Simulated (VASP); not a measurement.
Set up this calculation in VASP 6.6.1, as the native input.

```
Task                   : single point
Functional             : PBE
Potentials or basis    : VASP PAW PBE potentials, release 64 (W_sv, C)
Cutoff                 : 600 eV
k mesh                 : 16 × 16 × 16
Occupations            : fermi-dirac, width 0.05 eV
Spin                   : no spin polarisation
Dipole correction      : no
Further INCAR settings : ALGO = Normal; EDIFF = 1e-06; NBANDS = 16
```

The structure of WC lies in POSCAR:

```
WC
1.0
    0.0000000000      2.1899573934      2.1899573934
    2.1899573934      0.0000000000      2.1899573934
    2.1899573934      2.1899573934      0.0000000000
W C
1 1
Direct
    0.0000000000      0.0000000000      0.0000000000
    0.5000000000      0.5000000000      0.5000000000
```

One way to write it, as run:

INCAR

```
PREC = Accurate
ENCUT = 600
EDIFF = 1E-6
ISMEAR = -1
SIGMA = 0.05
LREAL = False
LASPH = True
NELM = 120
ALGO = Normal
ISIF = 2
LWAVE = False
LCHARG = True
GGA = PE
LELF = True
LVHAR = True
NBANDS = 16
GGA_COMPAT = False
```

KPOINTS

```
Automatic mesh
0
Gamma
  16 16 16
```

Potentials or basis: VASP PAW PBE potentials, release 64 (W_sv, C).

The run is started by

```sh
$ cat potpaw_PBE.64/W_sv/POTCAR potpaw_PBE.64/C/POTCAR > POTCAR
$ mpirun -np 1 vasp_std > vasp.out
```

Results of the run:

```
Pressure               : 0.9 GPa
Band gap on the k mesh : zero (bands 9 and 10 overlap by 3.12 eV)
```

Caveat: spin-orbit coupling is left out, which moves the levels of the heavy elements.

It took 55 s on 1 thread of Intel Xeon 8481C, on a shared host, peak memory 0.21 GiB.
